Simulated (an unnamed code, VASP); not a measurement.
# One calculation of NbTe, two programs

INCAR

```
ALGO = Normal
EDIFF = 1E-6
ENCUT = 520
GGA = PE
ISIF = 2
ISMEAR = 0
ISPIN = 2
LASPH = True
LCHARG = False
LMAXMIX = 4
LORBIT = 11
LREAL = False
LWAVE = False
MAGMOM = 2 0
NBANDS = 20
NELM = 150
PREC = Accurate
SIGMA = 0.05
```

The input KPOINTS:

```
k-points
0
Gamma
  10 10 10
```

POSCAR

```
NbTe
1.0
    0.0000000000      3.1368594826      3.1368594826
    3.1368594826      0.0000000000      3.1368594826
    3.1368594826      3.1368594826      0.0000000000
Nb Te
1 1
Direct
    0.0000000000      0.0000000000      0.0000000000
    0.2500000000      0.2500000000      0.2500000000
```

Input for the unnamed code:

```yaml
crystal:
  lattice:
    - [0.0, 3.1368594826, 3.1368594826]
    - [3.1368594826, 0.0, 3.1368594826]
    - [3.1368594826, 3.1368594826, 0.0]
  atoms:
    - { symbol: Nb, position: [0.0, 0.0, 0.0], spin: 2.0 }
    - { symbol: Te, position: [0.25, 0.25, 0.25] }
basis:
  ecutwfc: 420
  ecutrho_ratio: 4
kpoints:
  mp_grid: { grid: [10, 10, 10] }
hamiltonian:
  xc: pbe
scf:
  occupations: { method: gaussian, width: 0.05 }
output:
  forces: true
  stress: true
  eigenvalues: true
  populations: true
magnetization:
  spin_polarized: true
```

Alike in both runs: task single point; functional PBE; k mesh 10 × 10 × 10; occupations gaussian, width 0.05 eV; collinear spin.

```csv
,VASP,unnamed code
version,VASP 6.6.1,unnamed code
potentials or method,"VASP PAW PBE potentials, release 64 (Nb_sv, Te)","scalar-relativistic, plane waves, PAW"
plane-wave cutoff (eV),520,420
valence electrons in the cell,19,29
```

```csv
,VASP,unnamed code,unnamed code less VASP
pressure (GPa),2.8,2.9,+0.12
net moment per atom (μB),1.05,1.05,0.000
size of the moment on the site where the two differ most (μB),1.53,1.42,-0.112
```

Site moments also hang on the region over which each program counts them. VASP's potentials hold 19 valence electrons a cell and the unnamed code's 29, so a difference there can come from the potentials and not from the codes.

Neither program's run includes spin-orbit coupling.
